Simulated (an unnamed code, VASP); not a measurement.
# One calculation of Zn, two programs

```
Zn
1.0
    -0.90797    1.58326    1.58326
     1.58326   -0.90797    1.58326
     1.58326    1.58326   -0.90797
Zn
1
Direct
  0.00000 0.00000 0.00000
```

Alike in both runs: task single point; functional LDA; k mesh 22 × 22 × 22; occupations gaussian, width 0.15 eV; no spin polarisation.

```csv
,VASP,unnamed code
version,VASP 6.6.1,unnamed code
potentials or method,"VASP PAW LDA potentials, release 64 (Zn)","scalar-relativistic, plane waves, PAW"
plane-wave cutoff (eV),520,520
valence electrons in the cell,12,12
```

The unnamed code gave:

```
gap on the k mesh at the Fermi level (eV)                     : none
pressure (GPa)                                                : 12.9
traceless stress, the component that is largest in VASP (GPa) : -1.80
```

Question: Estimate VASP's values.

Answer: gap on the k mesh at the Fermi level (eV): none; pressure (GPa): 13.7; traceless stress, the component that is largest in VASP (GPa): -1.86.

LDA's correlation is that of Perdew and Zunger in VASP and of Perdew and Wang (1992) in the unnamed code. A gap of «none» marks a metal or a gap that the smearing closes.

Cost of the runs:

|  | VASP | unnamed code |
| --- | --- | --- |
| wall time | not given | 20 s |
| run on | 1 core | 1 thread |
| processor | AMD EPYC 9R45 (Zen 5) | Arm Neoverse N1 |
| launch command | `mpirun -np 1 vasp_std > vasp.out` | `dft run input.yaml --threads 1 --pin off --max-ram 2048MiB --backend cpu --events-out ev --progress --plain --runs-dir out` |

Each time is that of a single run on a shared host, so it is rough. A time includes anything else that the run computed. The unnamed code was a development build. These times show the scale of the cost.
